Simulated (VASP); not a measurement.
Write the native input for VASP 6.6.1 that does the following.

```yaml
Task: single point
Functional: PBE
Dispersion: D3(BJ)
Potentials_or_basis: VASP PAW PBE potentials, release 64 (W_sv, Se, F, H)
Cutoff: 520 eV
k_mesh: 3 × 3 × 1
Occupations: gaussian, width 0.02 eV
Spin: no spin polarisation
Dipole_correction: no
Further_INCAR_settings: ALGO = Normal; EDIFF = 1e-06; NBANDS = 69; NELMDL = -8
```

The structure of HW4Se8F lies in POSCAR:

```
HW4Se8F
1.0
    6.6400000000      0.0000000000      0.0000000000
   -3.3200000000      5.7504090000      0.0000000000
    0.0000000000      0.0000000000     14.1500000000
W Se F H
4 8 1 1
Direct
   -0.0032141441      0.0038075553      0.1737513074
   -0.0084790270      0.4973268858      0.1782224028
    0.4958771824      0.0077001479      0.1791792226
    0.4975483979      0.4998889644      0.1771339929
    0.3238024415      0.1691928348      0.2958800000
    0.3327291980      0.1705589985      0.0572214134
    0.3232450857      0.6642386655      0.2968170318
    0.3294096956      0.6692061382      0.0603209894
    0.8286146305      0.1863117910      0.3069932155
    0.8269875385      0.1700877277      0.0575103887
    0.8344280210      0.6728340541      0.2960317314
    0.8290244654      0.6658688104      0.0578617668
    0.7137818140      0.3280726640      0.4156033216
    0.6894170981     -0.0981787556      0.2260361837
```

The input as run:

INCAR

```
SYSTEM = HW4Se8F
PREC = Accurate ; ENCUT = 520
EDIFF = 1E-6 ; ISMEAR = 0
SIGMA = 0.02 ; LREAL = .False.
LASPH = .True. ; NELM = 120
ALGO = Normal ; ISIF = 2
LWAVE = .False. ; LCHARG = .True.
GGA = PE ; IVDW = 12
LELF = .True. ; LVHAR = .True.
NBANDS = 69 ; GGA_COMPAT = .False.
NELMDL = -8
```

KPOINTS

```
regular mesh
0
Gamma
  3 3 1
  0 0 0
```

Potentials or basis: VASP PAW PBE potentials, release 64 (W_sv, Se, F, H).

Command:

```sh
$ cat potpaw_PBE.64/W_sv/POTCAR potpaw_PBE.64/Se/POTCAR potpaw_PBE.64/F/POTCAR potpaw_PBE.64/H/POTCAR > POTCAR
$ mpirun -np 1 vasp_std > vasp.out
```

It gave:

| Quantity | Value |
| --- | --- |
| Largest force | 0.836 eV/Å |
| Band gap on the k mesh | 1.26 eV |
| Dispersion energy per atom | -0.301 eV |

Caveat: there is no dipole correction, which matters where the two faces differ; spin-orbit coupling is left out, which moves the levels of the heavy elements.

Wall time 8.8 min on 1 thread of Intel(R) Xeon(R) Processor (Emerald Rapids), on a shared host, peak memory 0.7 GiB.
